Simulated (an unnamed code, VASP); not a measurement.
# SrSn2O3 in VASP and in the unnamed code

The input INCAR:

```
SYSTEM = SrSn2O3
  PREC = Accurate
  ENCUT = 520
  EDIFF = 1E-6
  ISMEAR = 0
  SIGMA = 0.1
  LREAL = .FALSE.
  LASPH = .TRUE.
  NELM = 80
  ALGO = Fast
  ISIF = 2
  LWAVE = .FALSE.
  LCHARG = .FALSE.
  GGA = PE
  NBANDS = 37
```

The input KPOINTS:

```
regular mesh
0
G
  6 6 4
  0 0 0
```

File POSCAR:

```
SrSn2O3
1.0
    4.5145552700      0.0000000000      0.0000000000
   -2.2572776300      3.9097195500      0.0000000000
    0.0000000000      0.0000000000      7.1918345200
Sr Sn O
1 2 3
Direct
    0.0000000000      0.0000000000      0.0000000000
    0.3333333300      0.6666666700      0.2521899900
    0.6666666700      0.3333333300      0.7478100100
    0.3333333300      0.6666666700      0.6439999900
    0.6666666700      0.3333333300      0.3560000100
    0.0000000000      0.0000000000      0.5000000000
```

Input for the unnamed code:

```yaml
crystal:
  lattice:
    - [4.51455527, 0.0, 0.0]
    - [-2.25727763, 3.90971955, 0.0]
    - [0.0, 0.0, 7.19183452]
  atoms:
    - { symbol: Sr, position: [0.0, 0.0, 0.0] }
    - { symbol: Sn, position: [0.33333333, 0.66666667, 0.25218999] }
    - { symbol: Sn, position: [0.66666667, 0.33333333, 0.74781001] }
    - { symbol: O, position: [0.33333333, 0.66666667, 0.64399999] }
    - { symbol: O, position: [0.66666667, 0.33333333, 0.35600001] }
    - { symbol: O, position: [0.0, 0.0, 0.5] }
basis:
  ecutwfc: 420
kpoints:
  mp_grid: { grid: [6, 6, 4] }
hamiltonian:
  xc: pbe
scf:
  occupations: { method: gaussian, width: 0.1 }
  lower_state_search: "off"
output:
  forces: true
  stress: true
  eigenvalues: true
```

Change from the starting cell: species swapped into the Li3PrBi2 type (P-3m1, No. 164).

Alike in both runs: task single point; functional PBE; k mesh 6 × 6 × 4; occupations gaussian, width 0.1 eV; no spin polarisation.

|  | VASP | unnamed code |
| --- | --- | --- |
| version | VASP 6.6.1 | unnamed code |
| potentials or method | VASP PAW PBE potentials, release 64 (Sr_sv, Sn_d, O) | scalar-relativistic, plane waves, PAW |
| plane-wave cutoff (eV) | 520 | 420 |
| valence electrons in the cell | 56 | 56 |

VASP gave:

```
gap on the k mesh at the Fermi level (eV)                     : none
pressure (GPa)                                                : -11.4
traceless stress, the component that is largest in VASP (GPa) : -5.69
rms of the force components (eV/Å)                            : 1.761
```

**Question.** Which values does the unnamed code return?

**Answer.** gap on the k mesh at the Fermi level (eV): none; pressure (GPa): -11.3; traceless stress, the component that is largest in VASP (GPa): -5.67; rms of the force components (eV/Å): 1.763.

Atom by atom the forces differ by 0.004 eV/Å (rms over components). A gap of «none» marks a metal or a gap that the smearing closes. The functional is the same, so the differences come from potentials, cutoffs and numerics.

How long it took:

|  | VASP | unnamed code |
| --- | --- | --- |
| wall time | not given | 10 s |
| run on | 1 core | 1 thread |
| processor | virtual AMD Turin | AMD EPYC (Zen 3) |
| launch command | `mpirun -np 1 vasp_std > vasp.out` | `dft run input.yaml --threads 1 --pin off --max-ram 2560MiB --backend cpu --events-out ev --progress --plain --runs-dir out` |

Each run was timed once on a host shared with other jobs, which can slow it. A time includes anything else that the run computed. The unnamed code was a development build.
